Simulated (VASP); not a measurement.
# Zr (P6_3/mmc) in VASP: notebook

Zr is run at these levels: PBEsol; tasks: single point.

All numbers are computed with VASP 6.6.1; they aren't measurements. Logs are shortened: lines on timing, memory, paths and dates and some standing lists are left out, and cuts for length are marked.

### 1 The cell of the first run

The structure is hexagonal, space group P6_3/mmc (No. 194). Conventional cell: a = 3.179 Å, b = 3.179 Å, c = 5.141 Å, α = 90.00°, β = 90.00°, γ = 120.00°. Within 4.2 Å of Zr (site symmetry -6m2) lie 12 Zr at 3.16 to 3.18 Å.

### 2 Single point, PBEsol

Contents of INCAR:

```
SYSTEM = Zr
  PREC = Accurate
  ENCUT = 500
  EDIFF = 1E-6
  ISMEAR = 1
  SIGMA = 0.1
  LREAL = .FALSE.
  LASPH = .TRUE.
  NELM = 120
  ALGO = Normal
  ISIF = 2
  LWAVE = .FALSE.
  LCHARG = .FALSE.
  GGA = PS
  NBANDS = 19
  GGA_COMPAT = .FALSE.
```

Contents of KPOINTS:

```
regular mesh
0
G
  8 8 5
  0 0 0
```

Contents of POSCAR:

```
Zr
1.0
    3.1785404358      0.0000000000      0.0000000000
   -1.5892702179      2.7526967644      0.0000000000
    0.0000000000      0.0000000000      5.1412695522
Zr
2
Direct
    0.3333333333      0.6666666667      0.2500000000
    0.6666666667      0.3333333333      0.7500000000
```

Potentials or basis: VASP PAW PBE potentials, release 64 (Zr_sv).

The run is started by

```bash
cat potpaw_PBE.64/Zr_sv/POTCAR > POTCAR
mpirun -np 1 vasp_std > vasp.out
```

OUTCAR:

```text
SYSTEM = Zr
   PREC = Accurate
   ENCUT = 500
   EDIFF = 1E-6
   ISMEAR = 1
   LREAL = .FALSE.
   LASPH = .TRUE.
   NELM = 120
   ISIF = 2
   GGA = PS

 ion  position               nearest neighbor table
   1  0.333  0.667  0.250-   2 3.16   2 3.16   2 3.16   2 3.16   2 3.16   2 3.16
   2  0.667  0.333  0.750-   1 3.16   1 3.16   1 3.16   1 3.16   1 3.16   1 3.16

  LATTYP: Found a hexagonal cell.
 ALAT       =     3.1785404358
 C/A-ratio  =     1.6174938328

  Lattice vectors:

 A1 = (   3.1785404358,   0.0000000000,   0.0000000000)
 A2 = (  -1.5892702179,   2.7526967644,   0.0000000000)
 A3 = (   0.0000000000,   0.0000000000,   5.1412695522)

Analysis of symmetry for initial positions (statically):
=====================================================================
 Subroutine PRICEL returns:
 Original cell was already a primitive cell.

 Routine SETGRP: Setting up the symmetry group for a
 hexagonal supercell.

 Subroutine GETGRP returns: Found 24 space group operations
 (whereof 12 operations were pure point group operations)
 out of a pool of 24 trial point group operations.

The static configuration has the point symmetry D_3d.
 The point group associated with its full space group is D_6h.

Analysis of symmetry for dynamics (positions and initial velocities):
=====================================================================
 Subroutine PRICEL returns:
 Original cell was already a primitive cell.

 Routine SETGRP: Setting up the symmetry group for a
 hexagonal supercell.

 Subroutine GETGRP returns: Found 24 space group operations
 (whereof 12 operations were pure point group operations)
 out of a pool of 24 trial point group operations.

The dynamic configuration has the point symmetry D_3d.
 The point group associated with its full space group is D_6h.

 Subroutine INISYM returns: Found 24 space group operations
 (whereof 12 operations are pure point group operations),
 and found     1 'primitive' translations

----------------------------------------------------------------------------------------

                                     Primitive cell

  volume of cell :      44.9838

  direct lattice vectors                    reciprocal lattice vectors
     3.178540436  0.000000000  0.000000000     0.314609809  0.181640058  0.000000000
    -1.589270218  2.752696764  0.000000000     0.000000000  0.363280116  0.000000000
     0.000000000  0.000000000  5.141269552     0.000000000  0.000000000  0.194504488

  length of vectors
     3.178540436  3.178540436  5.141269552     0.363280116  0.363280116  0.194504488

  position of ions in fractional coordinates (direct lattice)
     0.333333333  0.666666667  0.250000000
     0.666666667  0.333333333  0.750000000

  ion indices of the primitive-cell ions
   primitive index   ion index
                 1           1
                 2           2

----------------------------------------------------------------------------------------

 KPOINTS: regular mesh

Automatic generation of k-mesh.
 Grid dimensions read from file:
 generate k-points for:    8    8    5

 Generating k-lattice:

  Cartesian coordinates                     Fractional coordinates (reciprocal lattice)
     0.039326226  0.022705007  0.000000000     0.125000000 -0.000000000  0.000000000
     0.000000000  0.045410015  0.000000000     0.000000000  0.125000000  0.000000000
     0.000000000  0.000000000  0.038900898     0.000000000  0.000000000  0.200000000

  Length of vectors
     0.045410015  0.045410015  0.038900898

  Shift w.r.t. Gamma in fractional coordinates (k-lattice)
     0.000000000  0.000000000  0.000000000

 Subroutine IBZKPT returns following result:
 ===========================================

 Found     30 irreducible k-points:

 Following reciprocal coordinates:
            Coordinates               Weight
  0.000000  0.000000  0.000000      1.000000
  0.125000  0.000000  0.000000      6.000000
  0.250000  0.000000  0.000000      6.000000
  0.375000  0.000000  0.000000      6.000000
  0.500000  0.000000  0.000000      3.000000
  0.125000  0.125000  0.000000      6.000000
[... 16 lines left out ...]
  0.250000  0.000000  0.400000     12.000000
  0.375000  0.000000  0.400000     12.000000
 [... further k-points ...]
   k-points           NKPTS =     30   k-points in BZ     NKDIM =     30   number of bands    NBANDS=     19
   number of dos      NEDOS =    301   number of ions     NIONS =      2
   total plane-waves  NPLWV =  23040
   dimension x,y,z NGX =    24 NGY =   24 NGZ =   40
   dimension x,y,z NGXF=    48 NGYF=   48 NGZF=   80
   ions per type =               2
   NGX,Y,Z   is equivalent  to a cutoff of  12.55, 12.55, 12.93 a.u.
   NGXF,Y,Z  is equivalent  to a cutoff of  25.11, 25.11, 25.87 a.u.
 SYSTEM =  Zr
   PREC   = accura    normal or accurate (medium, high low for compatibility)
   ISTART =      0    job   : 0-new  1-cont  2-samecut
   ICHARG =      2    charge: 1-file 2-atom 10-const
   ISPIN  =      1    spin polarized calculation?
   LNONCOLLINEAR =      F non collinear calculations
   LSORBIT =      F    spin-orbit coupling
   LASPH  =      T    aspherical Exc in radial PAW
   ENCUT  =  500.0 eV  36.75 Ry    6.06 a.u.   5.80  5.80  9.37*2*pi/ulx,y,z
   NELM   =    120;   NELMIN=  2; NELMDL= -5     # of ELM steps
   EDIFF  = 0.1E-05   stopping-criterion for ELM
   LREAL  =      F    real-space projection
   EDIFFG = 0.1E-04   stopping-criterion for IOM
   NSW    =      0    number of steps for IOM
   IBRION =     -1    ionic relax: 0-MD 1-quasi-New 2-CG
   NFREE  =      0    steps in history (QN), initial steepest desc. (CG)
   ISIF   =      2    stress and relaxation
   ISYM   =      2    0-nonsym 1-usesym 2-fastsym
   POTIM  = 0.5000    time-step for ionic-motion
   TEBEG  =    0.0;   TEEND  =   0.0 temperature during run
   PSTRESS=    0.0 pullay stress
   NELECT =      24.0000    total number of electrons
   NUPDOWN=      -1.0000    fix difference up-down
   EMIN   =  10.00;   EMAX   =-10.00  energy-range for DOS
   EFERMI =   0.00;   METHOD = LEGACY
   ISMEAR =     1;   SIGMA  =   0.10  broadening in eV -4-tet -1-fermi 0-gaus
   EFERMI_NEDOS =   21; number of points for ismear=-14 and -15
   IALGO  =     38    algorithm
   IMIX   =      4    mixing-type and parameters
     AMIX     =   0.40;   BMIX     =  1.00
     AMIX_MAG =   1.60;   BMIX_MAG =  1.00
  volume/ion in A,a.u.               =      22.49       151.78
  Fermi-wavevector in a.u.,A,eV,Ry     =   1.327781  2.509142 23.987100  1.763002
  Thomas-Fermi vector in A             =   2.457068
   LORBIT       =      0    0 simple, 1 ext, 2 COOP (PROOUT), +10 PAW based schemes
   GGA     = PS    functional components
   LHFCALC =     F    Hartree Fock is set to
   AEXX    =    0.0000 exact exchange contribution
   IVDW    =     0    specifies the selected vdW correction
   LEPSILON=     F    determine dielectric tensor
   LRPA    =     F    only Hartree local field effects (RPA)
 non-spin polarized calculation
 Methfessel and Paxton  Order N= 1 SIGMA  =   0.10
  energy-cutoff  :      500.00
  volume of cell :       44.98
 maximum number of plane-waves:      1158
 NGX is ok and might be reduce to    24

 number of electron      24.0000000 magnetization

 Free energy of the ion-electron system (eV)
  ---------------------------------------------------
  ext. energy  EPLUGINS =         0.00000000
  ---------------------------------------------------
  free energy    TOTEN  =       -18.15980961 eV

  energy without entropy =      -18.16073324  energy(sigma->0) =      -18.16011749

 E-fermi :   9.2975     XC(G=0): -11.3612

 val. band max:        9.2365490687   @ k =   0.0000   0.0000   0.4000
 cond. band min:       9.3362500088   @ k =   0.3750   0.2500   0.2000
 fundamental gap:      0.0997009401
 Fermi energy:         9.2974848411

 k-point     1 :       0.0000    0.0000    0.0000
  band No.  band energies     occupation
      1     -39.4167      2.00000
      2     -39.2469      2.00000
      3     -18.0120      2.00000
      4     -17.0410      2.00000
      5     -17.0410      2.00000
      6     -16.9106      2.00000
[... 11 lines left out ...]
     18      11.5618      0.00000
     19      13.8829      0.00000

 k-point     2 :       0.1250    0.0000    0.0000
  band No.  band energies     occupation
      1     -39.3960      2.00000
      2     -39.2375      2.00000
      3     -17.9592      2.00000
      4     -17.1631      2.00000
      5     -17.0793      2.00000
      6     -17.0198      2.00000
[... 11 lines left out ...]
     18      11.2330     -0.00000
     19      14.1372      0.00000

 k-point     3 :       0.2500    0.0000    0.0000
  band No.  band energies     occupation
      1     -39.3435      2.00000
      2     -39.2166      2.00000
      3     -17.8169      2.00000
      4     -17.4559      2.00000
      5     -17.3050      2.00000
      6     -17.1663      2.00000
[... 11 lines left out ...]
     18      12.3548      0.00000
     19      14.4981      0.00000

 k-point     4 :       0.3750    0.0000    0.0000
  band No.  band energies     occupation
      1     -39.2846      2.00000
      2     -39.2015      2.00000
      3     -17.7443      2.00000
      4     -17.6351      2.00000
      5     -17.5714      2.00000
      6     -17.2482      2.00000
[... 11 lines left out ...]
     18      13.8568      0.00000
     19      14.6857      0.00000

 k-point     5 :       0.5000    0.0000    0.0000
  band No.  band energies     occupation
      1     -39.2553      2.00000
      2     -39.1999      2.00000
      3     -17.8619      2.00000
      4     -17.6775      2.00000
      5     -17.5278      2.00000
      6     -17.2810      2.00000
[... 11 lines left out ...]
     18      14.8576      0.00000
     19      15.7229      0.00000
[... 334 lines left out ...]
      2     -39.3064      2.00000
      3     -17.6495      2.00000
      4     -17.3101      2.00000
      5     -16.9909      2.00000
      6     -16.9909      2.00000
[... 11 lines left out ...]
     18      12.9200      0.00000
     19      13.6972      0.00000

 k-point    22 :       0.1250    0.0000    0.4000
  band No.  band energies     occupation
      1     -39.3419      2.00000
      2     -39.2929      2.00000
      3     -17.6446      2.00000
      4     -17.3530      2.00000
      5     -17.0864      2.00000
      6     -17.0221      2.00000
[... 11 lines left out ...]
     18      12.9011      0.00000
     19      13.6733      0.00000

 k-point    23 :       0.2500    0.0000    0.4000
  band No.  band energies     occupation
      1     -39.3000      2.00000
      2     -39.2608      2.00000
      3     -17.6911      2.00000
      4     -17.5413      2.00000
      5     -17.2450      2.00000
      6     -17.1040      2.00000
[... 11 lines left out ...]
     18      13.0733      0.00000
     19      13.6804      0.00000

 k-point    24 :       0.3750    0.0000    0.4000
  band No.  band energies     occupation
      1     -39.2560      2.00000
      2     -39.2303      2.00000
      3     -17.8547      2.00000
      4     -17.7801      2.00000
      5     -17.2700      2.00000
      6     -17.1658      2.00000
[... 11 lines left out ...]
     18      13.8561      0.00000
     19      14.1926      0.00000

 [... further k-points ...]
[... 5 lines left out ...]
  --------------------------------------------------------------------------------------
  -------------------------------------------------------------------------------------
  Total        0.0102792      0.0102792      0.0337331      0.0000000      0.0000000      0.0000000
  in kB        0.3661103      0.3661103      1.2014616      0.0000000      0.0000000      0.0000000
  external PRESSURE =       0.6445608 kB  Pullay stress =       0.0000000 kB

 VOLUME and BASIS-vectors are now :
 -----------------------------------------------------------------------------
  energy-cutoff  :      500.00
  volume of cell :       44.98
      direct lattice vectors                 reciprocal lattice vectors
     3.178540436  0.000000000  0.000000000     0.314609809  0.181640058  0.000000000
    -1.589270218  2.752696764  0.000000000     0.000000000  0.363280116  0.000000000
     0.000000000  0.000000000  5.141269552     0.000000000  0.000000000  0.194504488

 POSITION                                       TOTAL-FORCE (eV/Angst)
 -----------------------------------------------------------------------------------
     -0.00000      1.83513      1.28532         0.000000     -0.000000      0.000000
      1.58927      0.91757      3.85595        -0.000000      0.000000      0.000000
 -----------------------------------------------------------------------------------
    total drift:                               -0.000000      0.000000     -0.000000

  FREE ENERGIE OF THE ION-ELECTRON SYSTEM (eV)
  ---------------------------------------------------
  free  energy   TOTEN  =       -18.1598096135 eV

  energy  without entropy=      -18.1607332384  energy(sigma->0) =      -18.16011749
```

Run time: 11 s. Hardware: 1 thread of Intel Xeon 8481C, shared host; peak memory 0.16 GiB.

What came out:

| Property | Result |
| --- | --- |
| Free energy | -18.1598 eV |
| Pressure | 0.1 GPa |
| Band gap on the k mesh | zero (bands 12 and 13 overlap by 1.16 eV) |

Stress tensor (GPa, compression positive):
```
0.04 0.00 0.00
0.00 0.04 0.00
0.00 0.00 0.12
```

Caveat: the PAW data sets were made with another functional, which shifts forces and pressure a little.

### 3 Single point, PBEsol

This run uses another cell than the first one, of 22.72 Å³/atom.

Contents of INCAR:

```
  ALGO = Normal
  EDIFF = 1E-6
  ENCUT = 500
  GGA = PS
  GGA_COMPAT = False
  ISIF = 2
  ISMEAR = 1
  LASPH = True
  LCHARG = False
  LREAL = False
  LWAVE = False
  NBANDS = 19
  NELM = 120
  PREC = Accurate
  SIGMA = 0.1
```

Contents of KPOINTS:

```
k-points
0
Gamma
  8 8 5
```

Contents of POSCAR:

```
Zr
1.0
    3.1891004484      0.0000000000      0.0000000000
   -1.5945502242      2.7618420035      0.0000000000
    0.0000000000      0.0000000000      5.1583503074
Zr
2
Direct
    0.3333333333      0.6666666667      0.2500000000
    0.6666666667      0.3333333333      0.7500000000
```

Potentials or basis: VASP PAW PBE potentials, release 64 (Zr_sv).

The run is started by

```bash
cat potpaw_PBE.64/Zr_sv/POTCAR > POTCAR
mpirun -np 1 vasp_std > vasp.out
```

Wall time 12 s (1 thread of Intel Xeon 8481C, shared host); peak memory 0.16 GiB.

The run converged. Its results:

```yaml
Free_energy: -18.1587 eV
Pressure: -0.9 GPa
Band_gap_on_the_k_mesh: zero (bands 12 and 13 overlap by 1.15 eV)
```

Levels at points of the mesh, in eV from the Fermi level:
```csv
k point,band 10,band 11,band 12,band 13,band 14,band 15
"(0.00, 0.00, 0.00)",-3.16,0.84,0.84,0.84,1.11,1.52
"(0.50, 0.00, 0.00)",-2.60,-2.29,-0.15,0.57,0.68,1.38
```

Caveat: the PAW data sets were made with another functional, which shifts forces and pressure a little.

The gap in the log of VASP goes by the Fermi energy; the results here count the filled bands.